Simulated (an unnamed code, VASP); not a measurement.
**Ni: VASP beside the unnamed code**

```xyz
2
Lattice="2.6234 0.0000 0.0000 -1.3117 2.2719 0.0000 0.0000 0.0000 4.3164" Properties=species:S:1:pos:R:3 pbc="T T T"
Ni    0.0000    1.5146    1.0791
Ni    1.3117    0.7573    3.2373
```

Alike in both runs: task single point; functional BLYP; k mesh 16 × 16 × 9; occupations fermi-dirac, width 0.05 eV; collinear spin.

|  | VASP | unnamed code |
| --- | --- | --- |
| version | VASP 6.6.1 | unnamed code |
| potentials or method | VASP PAW PBE potentials, release 64 (Ni) | plane waves (420 eV) with PAW, scalar-relativistic |
| plane-wave cutoff (eV) | 520 | 420 |
| valence electrons in the cell | 20 | 36 |

|  | VASP | unnamed code | unnamed code less VASP |
| --- | --- | --- | --- |
| pressure (GPa) | -14.0 | -14.3 | -0.27 |
| traceless stress, the component that is largest in VASP (GPa) | 0.12 | 0.04 | -0.074 |
| net moment per atom (μB) | 0.65 | 0.68 | +0.026 |
| size of the moment on the site where the two differ most (μB) | 0.67 | 0.72 | +0.044 |

VASP's potentials were made for PBE, not for BLYP. Site moments also hang on the region over which each program counts them. VASP's potentials hold 20 valence electrons a cell and the unnamed code's 36, so a difference there can come from the potentials and not from the codes.

Time and hardware:

|  | VASP | unnamed code |
| --- | --- | --- |
| wall time | not given | 9 s |
| run on | 1 core | 2 threads |
| processor | Intel Xeon 8259CL | Arm Neoverse V1 |
| launch command | `mpirun -np 1 vasp_std > vasp.out` | not recorded |

Each run was timed once on a host shared with other jobs, which can slow it. A time includes anything else that the run computed. The unnamed code was a development build. These times show the scale of the cost.
